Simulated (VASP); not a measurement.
# Nb20H (a cell with a defect) in VASP: single point with r2SCAN

Aim: the single point of Nb20H (a cell with a defect) with r2SCAN.

All numbers are computed with VASP 6.6.1; they aren't measurements. Logs are shortened: lines on timing, memory, paths and dates and some standing lists are left out, and cuts for length are marked.

### Step 1. The cell of the first run

The cell holds a defect, 21 atoms: a = 7.202 Å, b = 7.202 Å, c = 7.202 Å, α = 80.92°, β = 80.92°, γ = 80.92°.

### Step 2. Single point, r2SCAN

Contents of POSCAR:

```
Nb20H
1.0
    1.6522847899     -4.9568543698      4.9568543698
   -4.9568543698      1.6522847899      4.9568543698
   -4.9568543698     -4.9568543698     -1.6522847899
Nb H
20 1
Direct
    0.2982851703      0.3013220257      0.7998418663
    0.1077376316      0.1017976750      0.5946886433
    0.8993046229      0.3991083160      0.9011157514
    0.6923318286      0.2052912440      0.6982009742
    0.5017259162      0.0001982709      0.4986483595
    0.3999792917      0.8987814686      0.9011926752
    0.2011644433      0.6981332498      0.7001581731
    0.0000885138      0.5004243246      0.4992100968
    0.7970625633      0.7912961542      0.8003413564
    0.5973341012      0.5993505514      0.5981732423
    0.4000207192      0.4010745630      0.3989394891
    0.2026542894      0.2017812559      0.2006652255
    0.0029125427     -0.0003415876      0.0086933258
    0.7999350100      0.3008055591      0.2995528997
    0.5988335704      0.0998017115      0.1018585604
    0.3014676423      0.8008152760      0.3003452571
    0.1005104271      0.6002974524      0.1007632589
    0.9006706102      0.8988700732      0.4008716318
    0.6994368689      0.6992221662      0.1996660334
    0.4985113372      0.4995975603     -0.0008270669
   -0.0999640625      1.0242436173      0.7757089806
```

Contents of INCAR.step1:

```
ALGO = Normal
EDIFF = 1E-4
ENCUT = 520
GGA = PE
ISMEAR = 0
KPAR = 2
LASPH = T
LCHARG = F
LREAL = Auto
LWAVE = T
NBANDS = 146
NELM = 80
PREC = Accurate
SIGMA = 0.1
```

Contents of INCAR.step2:

```
ALGO = Normal
EDIFF = 1E-6
ENCUT = 520
ISIF = 2
ISMEAR = 0
ISTART = 1
KPAR = 2
LASPH = T
LCHARG = F
LMIXTAU = T
LREAL = Auto
LWAVE = F
METAGGA = R2SCAN
NBANDS = 146
NELM = 80
PREC = Accurate
SIGMA = 0.1
```

Contents of KPOINTS:

```
k-points
0
Gamma
  3 3 3
```

Potentials or basis: VASP PAW PBE potentials, release 64 (Nb_sv, H).

Started as:

```sh
$ cat potpaw_PBE.64/Nb_sv/POTCAR potpaw_PBE.64/H/POTCAR > POTCAR
$ cp INCAR.step1 INCAR
$ mpirun -np 2 vasp_std > vasp.out
$ cp INCAR.step2 INCAR
$ mpirun -np 2 vasp_std > vasp.out
```

OUTCAR:

```text
EDIFF = 1E-6
   ENCUT = 520
   ISIF = 2
   ISMEAR = 0
   ISTART = 1
   LASPH = T
   LREAL = Auto
   METAGGA = R2SCAN
   NELM = 80
   PREC = Accurate

 ion  position               nearest neighbor table
   1  0.298  0.301  0.800-   4 2.82   7 2.84   2 2.84  20 2.85   3 2.85  12 2.86  11 2.87   6 2.88

   2  0.108  0.102  0.595-  21 1.92  12 2.82   5 2.82   1 2.84   8 2.86  18 2.88   7 2.89  13 2.96
                             4 2.97
   3  0.899  0.399  0.901-   9 2.81  14 2.85   1 2.85  20 2.87  13 2.87  17 2.87   8 2.88   4 2.88

   4  0.692  0.205  0.698-  21 1.92  10 2.82   1 2.82   5 2.84  14 2.86   3 2.88  15 2.89   9 2.96
                             2 2.97
   5  0.502  0.000  0.499-   2 2.82  15 2.84   4 2.84  16 2.85  18 2.85  10 2.86  11 2.87   6 2.88

   6  0.400  0.899  0.901-  13 2.85   9 2.85  16 2.85  20 2.85   7 2.86  15 2.86   1 2.88   5 2.88

   7  0.201  0.698  0.700-  10 2.84   1 2.84   8 2.86  16 2.86   6 2.86  17 2.86   9 2.88   2 2.89

   8  0.000  0.500  0.499-  18 2.85  17 2.85   2 2.86  14 2.86   7 2.86  11 2.86   3 2.88  10 2.88

   9  0.797  0.791  0.800-  21 1.91   3 2.81  10 2.83  19 2.85   6 2.85  18 2.87   7 2.88   4 2.96
                            13 2.97
  10  0.597  0.599  0.598-   4 2.82   9 2.83   7 2.84  11 2.84  19 2.85   5 2.86  20 2.87   8 2.88
[... 9 lines left out ...]
  15  0.599  0.100  0.102-  12 2.84   5 2.84  14 2.86  20 2.86  19 2.86   6 2.86  13 2.88   4 2.89

  16  0.301  0.801  0.300-  19 2.85   5 2.85   6 2.85  11 2.86   7 2.86  18 2.87  12 2.87  17 2.87

  17  0.101  0.600  0.101-  13 2.85  20 2.85   8 2.85  12 2.85   7 2.86  16 2.87  19 2.87   3 2.87

  18  0.901  0.899  0.401-  13 2.81   8 2.85   5 2.85  16 2.87   9 2.87  19 2.87  14 2.88   2 2.88

  19  0.699  0.699  0.200-   9 2.85  16 2.85  14 2.85  10 2.85  15 2.86  20 2.87  17 2.87  18 2.87

  20  0.499  0.500  0.999-  17 2.85   1 2.85   6 2.85  11 2.86  15 2.86   3 2.87  19 2.87  10 2.87

  21  0.900  0.024  0.776-  13 1.91   9 1.91   2 1.92   4 1.92

  LATTYP: Found a trigonal (rhomboedric) cell.
 ALAT       =     7.2021424253
 COS(alpha) =     0.1578947368

  Lattice vectors:

 A1 = (   1.6522847899,  -4.9568543698,   4.9568543698)
 A2 = (  -4.9568543698,   1.6522847899,   4.9568543698)
 A3 = (  -4.9568543698,  -4.9568543698,  -1.6522847899)

Analysis of symmetry for initial positions (statically):
=====================================================================
 Subroutine PRICEL returns:
 Original cell was already a primitive cell.

 Routine SETGRP: Setting up the symmetry group for a
 trigonal (rhombohedral) supercell.

 Subroutine GETGRP returns: Found  1 space group operations
 (whereof  1 operations were pure point group operations)
 out of a pool of 12 trial point group operations.

The static configuration has the point symmetry C_1 .

Analysis of symmetry for dynamics (positions and initial velocities):
=====================================================================
 Subroutine PRICEL returns:
 Original cell was already a primitive cell.

 Routine SETGRP: Setting up the symmetry group for a
 trigonal (rhombohedral) supercell.

 Subroutine GETGRP returns: Found  1 space group operations
 (whereof  1 operations were pure point group operations)
 out of a pool of 12 trial point group operations.

The dynamic configuration has the point symmetry C_1 .

 Subroutine INISYM returns: Found  1 space group operations
 (whereof  1 operations are pure point group operations),
 and found     1 'primitive' translations

----------------------------------------------------------------------------------------

                                     Primitive cell

  volume of cell :     360.8649

  direct lattice vectors                    reciprocal lattice vectors
     1.652284790 -4.956854370  4.956854370     0.060522254 -0.090783381  0.090783381
    -4.956854370  1.652284790  4.956854370    -0.090783381  0.060522254  0.090783381
    -4.956854370 -4.956854370 -1.652284790    -0.090783381 -0.090783381 -0.060522254

  length of vectors
     7.202142425  7.202142425  7.202142425     0.141937267  0.141937267  0.141937267

  position of ions in fractional coordinates (direct lattice)
     0.298285170  0.301322026  0.799841866
     0.107737632  0.101797675  0.594688643
     0.899304623  0.399108316  0.901115751
     0.692331829  0.205291244  0.698200974
     0.501725916  0.000198271  0.498648360
     0.399979292  0.898781469  0.901192675
[... 13 lines left out ...]
     0.498511337  0.499597560  0.999172933
     0.900035938  0.024243617  0.775708981

  ion indices of the primitive-cell ions
   primitive index   ion index
                 1           1
                 2           2
                 3           3
                 4           4
                 5           5
                 6           6
[... 13 lines left out ...]
                20          20
                21          21

----------------------------------------------------------------------------------------

 KPOINTS: k-points

Automatic generation of k-mesh.
 Grid dimensions read from file:
 generate k-points for:    3    3    3

 Generating k-lattice:

  Cartesian coordinates                     Fractional coordinates (reciprocal lattice)
     0.020174085 -0.030261127  0.030261127     0.333333333  0.000000000  0.000000000
    -0.030261127  0.020174085  0.030261127     0.000000000  0.333333333  0.000000000
    -0.030261127 -0.030261127 -0.020174085     0.000000000  0.000000000  0.333333333

  Length of vectors
     0.047312422  0.047312422  0.047312422

  Shift w.r.t. Gamma in fractional coordinates (k-lattice)
     0.000000000  0.000000000  0.000000000

 Subroutine IBZKPT returns following result:
 ===========================================

 Found     14 irreducible k-points:

 Following reciprocal coordinates:
            Coordinates               Weight
  0.000000  0.000000  0.000000      1.000000
  0.333333  0.000000  0.000000      2.000000
  0.000000  0.333333  0.000000      2.000000
  0.000000  0.000000  0.333333      2.000000
  0.333333  0.333333 -0.000000      2.000000
 -0.333333 -0.000000 -0.333333      2.000000
  0.000000  0.333333  0.333333      2.000000
 -0.333333  0.333333  0.000000      2.000000
  0.333333  0.000000 -0.333333      2.000000
  0.000000 -0.333333  0.333333      2.000000
  0.333333  0.333333  0.333333      2.000000
 -0.333333  0.333333  0.333333      2.000000
  0.333333 -0.333333  0.333333      2.000000
  0.333333  0.333333 -0.333333      2.000000
   k-points           NKPTS =     14   k-points in BZ     NKDIM =     14   number of bands    NBANDS=    146
   number of dos      NEDOS =    301   number of ions     NIONS =     21
   total plane-waves  NPLWV = 157464
   dimension x,y,z NGX =    54 NGY =   54 NGZ =   54
   dimension x,y,z NGXF=   108 NGYF=  108 NGZF=  108
   ions per type =              20   1
   NGX,Y,Z   is equivalent  to a cutoff of  12.46, 12.46, 12.46 a.u.
   NGXF,Y,Z  is equivalent  to a cutoff of  24.93, 24.93, 24.93 a.u.
 SYSTEM =  unknown system
   PREC   = accura    normal or accurate (medium, high low for compatibility)
   ISTART =      1    job   : 0-new  1-cont  2-samecut
   ICHARG =      0    charge: 1-file 2-atom 10-const
   ISPIN  =      1    spin polarized calculation?
   LNONCOLLINEAR =      F non collinear calculations
   LSORBIT =      F    spin-orbit coupling
   LASPH  =      T    aspherical Exc in radial PAW
   ENCUT  =  520.0 eV  38.22 Ry    6.18 a.u.  13.39 13.39 13.39*2*pi/ulx,y,z
   NELM   =     80;   NELMIN=  2; NELMDL=  0     # of ELM steps
   EDIFF  = 0.1E-05   stopping-criterion for ELM
   LREAL  =      T    real-space projection
   EDIFFG = 0.1E-04   stopping-criterion for IOM
   NSW    =      0    number of steps for IOM
   IBRION =     -1    ionic relax: 0-MD 1-quasi-New 2-CG
   NFREE  =      0    steps in history (QN), initial steepest desc. (CG)
   ISIF   =      2    stress and relaxation
   ISYM   =      2    0-nonsym 1-usesym 2-fastsym
   POTIM  = 0.5000    time-step for ionic-motion
   TEBEG  =    0.0;   TEEND  =   0.0 temperature during run
   PSTRESS=    0.0 pullay stress
   NELECT =     261.0000    total number of electrons
   NUPDOWN=      -1.0000    fix difference up-down
   EMIN   =  10.00;   EMAX   =-10.00  energy-range for DOS
   EFERMI =   0.00;   METHOD = LEGACY
   ISMEAR =     0;   SIGMA  =   0.10  broadening in eV -4-tet -1-fermi 0-gaus
   EFERMI_NEDOS =   21; number of points for ismear=-14 and -15
   IALGO  =     38    algorithm
   IMIX   =      4    mixing-type and parameters
     AMIX     =   0.40;   BMIX     =  1.00
     AMIX_MAG =   1.60;   BMIX_MAG =  1.00
  volume/ion in A,a.u.               =      17.18       115.96
  Fermi-wavevector in a.u.,A,eV,Ry     =   1.469513  2.776977 29.381352  2.159468
  Thomas-Fermi vector in A             =   2.584881
   LORBIT       =      0    0 simple, 1 ext, 2 COOP (PROOUT), +10 PAW based schemes
   METAGGA = R2SCAN    functional components
   LHFCALC =     F    Hartree Fock is set to
   AEXX    =    0.0000 exact exchange contribution
   IVDW    =     0    specifies the selected vdW correction
   LEPSILON=     F    determine dielectric tensor
   LRPA    =     F    only Hartree local field effects (RPA)
 non-spin polarized calculation
 Gauss-broadening in eV      SIGMA  =   0.10
  energy-cutoff  :      520.00
  volume of cell :      360.86
 maximum number of plane-waves:      9727
 NGX is ok and might be reduce to    54

 number of electron     260.9999999 magnetization

 Free energy of the ion-electron system (eV)
  ---------------------------------------------------
  ext. energy  EPLUGINS =         0.00000000
  ---------------------------------------------------
  free energy    TOTEN  =      -500.97965672 eV

  energy without entropy =     -500.87652098  energy(sigma->0) =     -500.92808885

 E-fermi :  11.1999     XC(G=0): -13.6433

 val. band max:       11.1917842133   @ k =  -0.3333   0.3333   0.3333
 cond. band min:      11.2084732689   @ k =   0.3333   0.3333  -0.3333
 fundamental gap:      0.0166890556
 Fermi energy:        11.1998761147

 k-point     1 :       0.0000    0.0000    0.0000
  band No.  band energies     occupation
      1     -45.0020      2.00000
      2     -44.8331      2.00000
      3     -44.8291      2.00000
      4     -44.8135      2.00000
      5     -44.8131      2.00000
      6     -44.7980      2.00000
[... 2019 lines left out ...]
    141      12.8106      0.00000
    142      12.8547      0.00000
 [bands above 142 left out]

------------------------ aborting loop because EDIFF is reached ----------------------------------------

  FORCE on cell =-STRESS in cart. coord.  units (eV):
  Direction    XX          YY          ZZ          XY          YZ          ZX
  --------------------------------------------------------------------------------------
  -------------------------------------------------------------------------------------
  Total        1.6086125      1.4588841      1.4610747      0.2695106     -0.0466711     -0.2683128
  in kB        7.1419583      6.4771905      6.4869163      1.1965801     -0.2072116     -1.1912619
  external PRESSURE =       6.7020217 kB  Pullay stress =       0.0000000 kB

 VOLUME and BASIS-vectors are now :
 -----------------------------------------------------------------------------
  energy-cutoff  :      520.00
  volume of cell :      360.86
      direct lattice vectors                 reciprocal lattice vectors
     1.652284790 -4.956854370  4.956854370     0.060522254 -0.090783381  0.090783381
    -4.956854370  1.652284790  4.956854370    -0.090783381  0.060522254  0.090783381
    -4.956854370 -4.956854370 -1.652284790    -0.090783381 -0.090783381 -0.060522254

 POSITION                                       TOTAL-FORCE (eV/Angst)
 -----------------------------------------------------------------------------------
     -4.96546     -4.94539      1.65060        -0.001440     -0.001280      0.002607
     -3.27437     -3.31363      0.05604        -0.001835     -0.002482     -0.001243
     -4.95911     -8.26498      4.94714        -0.005538      0.002830      0.000760
     -3.33455     -6.55347      3.29576         0.000925      0.000635     -0.003086
     -1.64372     -4.95838      1.66406         0.001777      0.000158     -0.002452
     -8.26133     -4.96468      4.94874         0.000139     -0.003078     -0.001958
[... 13 lines left out ...]
     -6.60550     -6.59833      3.29656         0.004740      0.002593     -0.001833
     -2.47813     -8.26637      3.29983         0.000212      0.001048      0.000306
 -----------------------------------------------------------------------------------
    total drift:                                0.000109     -0.003547      0.001966

  FREE ENERGIE OF THE ION-ELECTRON SYSTEM (eV)
  ---------------------------------------------------
  free  energy   TOTEN  =      -500.9796567181 eV

  energy  without entropy=     -500.8765209788  energy(sigma->0) =     -500.92808885
```

Run time: 17 min. Hardware: 2 MPI ranks of Intel Xeon 6975P-C (Granite Rapids), shared host; peak memory 0.71 GiB.

Results:

```
Free energy            : -500.9797 eV
Pressure               : 0.7 GPa
Largest force          : 0.007 eV/Å
Band gap on the k mesh : zero (an odd number of electrons rules out a gap without spin polarisation)
```

Forces in eV/Å, atoms in the order of the input:
```
Nb  -0.001 -0.001  0.003
Nb  -0.002 -0.002 -0.001
Nb  -0.006  0.003  0.001
Nb   0.001  0.001 -0.003
Nb   0.002  0.000 -0.002
Nb   0.000 -0.003 -0.002
Nb   0.003 -0.002 -0.002
Nb  -0.002  0.001  0.001
Nb   0.002  0.001 -0.004
Nb  -0.003  0.001  0.003
Nb   0.000  0.005  0.004
Nb   0.002  0.003  0.003
Nb  -0.001 -0.004 -0.001
Nb   0.001 -0.001  0.000
Nb  -0.004 -0.001 -0.003
Nb  -0.004 -0.003  0.003
Nb   0.002  0.003 -0.002
Nb   0.005 -0.001  0.004
Nb  -0.002 -0.004  0.002
Nb   0.005  0.003 -0.002
H    0.000  0.001  0.000
```

Levels at points of the mesh, in eV from the Fermi level:
```
           k point  band 127  band 128  band 129  band 130  band 131  band 132  band 133  band 134
(0.00, 0.00, 0.00)     -0.93     -0.22     -0.21      0.37      0.38      0.39      0.41      0.46
```

Caveat: the PAW data sets were made with another functional, which shifts forces and pressure a little.
